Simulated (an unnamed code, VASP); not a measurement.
# Cr in VASP and in the unnamed code

```
CELL_PARAMETERS angstrom
0.00000 2.80582 2.80582
2.80582 0.00000 2.80582
2.80582 2.80582 0.00000
ATOMIC_POSITIONS crystal
Cr 0.12500 0.12500 0.12500
Cr 0.87500 0.87500 0.87500
```

Alike in both runs: task single point; functional RPBE; k mesh 11 × 11 × 11; occupations fermi-dirac, width 0.05 eV; collinear spin.

|  | VASP | unnamed code |
| --- | --- | --- |
| version | VASP 6.6.1 | unnamed code |
| potentials or method | VASP PAW PBE potentials, release 64 (Cr_pv) | plane waves (420 eV) with PAW, scalar-relativistic |
| plane-wave cutoff (eV) | 520 | 420 |
| valence electrons in the cell | 24 | 28 |

VASP gave:

* pressure (GPa): 0.1
* net moment per atom (μB): 0.00
* size of the moment on the site where the two differ most (μB): 3.23

**Question.** Estimate the unnamed code's values.

**Answer.** Pressure (GPa): 0.0; net moment per atom (μB): 0.00; size of the moment on the site where the two differ most (μB): 3.00.

VASP's potentials were made for PBE, not for RPBE. Site moments also hang on the region over which each program counts them. The functional is the same, so the differences come from potentials, cutoffs and numerics. VASP's potentials hold 24 valence electrons a cell and the unnamed code's 28, so a difference there can come from the potentials and not from the codes.

Time and hardware:

- unnamed code: 11 s of wall time on 2 threads of an Arm Neoverse V2.

Each time is that of a single run on a shared host, so it is rough. A time includes anything else that the run computed. The unnamed code was a development build. These times show the scale of the cost.
